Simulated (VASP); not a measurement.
A run of VASP 6.6.1 is set up as follows.

INCAR

```
SYSTEM = Bi
PREC     = Accurate       ! precision mode
ENCUT    = 600            ! plane-wave cutoff, eV
EDIFF    = 1E-6           ! SCF threshold, eV
ISMEAR   = -1             ! smearing method
SIGMA    = 0.1            ! smearing width, eV
LREAL    = .FALSE.        ! projectors in reciprocal space
LASPH    = .TRUE.         ! aspherical terms in the spheres
NELM     = 60             ! most SCF steps
ALGO     = Normal         ! electronic algorithm
ISIF     = 3              ! what is computed and relaxed
LWAVE    = .FALSE.        ! write WAVECAR
LCHARG   = .FALSE.        ! write CHGCAR
GGA      = PE             ! functional
IBRION   = 2              ! ionic algorithm
NSW      = 80             ! ionic steps
EDIFFG   = -0.01          ! ionic threshold
```

KPOINTS

```
Automatic mesh
0
G
  10 10 3
  0 0 0
```

File POSCAR:

```
Bi
1.0
    3.5579831475      0.0000000000      0.0000000000
   -1.7789915738      3.0813037920      0.0000000000
    0.0000000000      0.0000000000     11.6203729598
Bi
4
Direct
    0.0000000000      0.0000000000      0.0000000000
    0.0000000000      0.0000000000      0.5000000000
    0.3333333333      0.6666666667      0.2500000000
    0.6666666667      0.3333333333      0.7500000000
```

Potentials or basis: VASP PAW PBE potentials, release 64 (Bi_d).

Run with:

```sh
$ cat potpaw_PBE.64/Bi_d/POTCAR > POTCAR
$ mpirun -np 1 vasp_std > vasp.out
```

Problem. Estimate the relaxed cell.

Solution. a = 3.525 Å, b = 3.525 Å, c = 11.787 Å, α = 90.00°, β = 90.00°, γ = 120.00°.

Problem. What does it give for the space group after relaxing (to 0.1 Å)?

Solution. P6_3/mmc (No. 194).

Step by step:
```tsv
step	energy change (eV)	largest force (eV/Å)	pressure (GPa)	volume (Å³)
1	0.0000	0.0000	-0.26	127.40
2	-0.0061	0.0000	0.13	126.46
3	-0.0069	0.0000	0.35	126.01
4	-0.0083	0.0000	-0.07	127.01
5	-0.0083	0.0000	0.00	126.82
```

Cost: the PBE cell relaxation behind this (4 atoms in its input) took 5 min (wall time) on one MPI rank of Intel Xeon 8481C. The host was shared, so the time is rough.
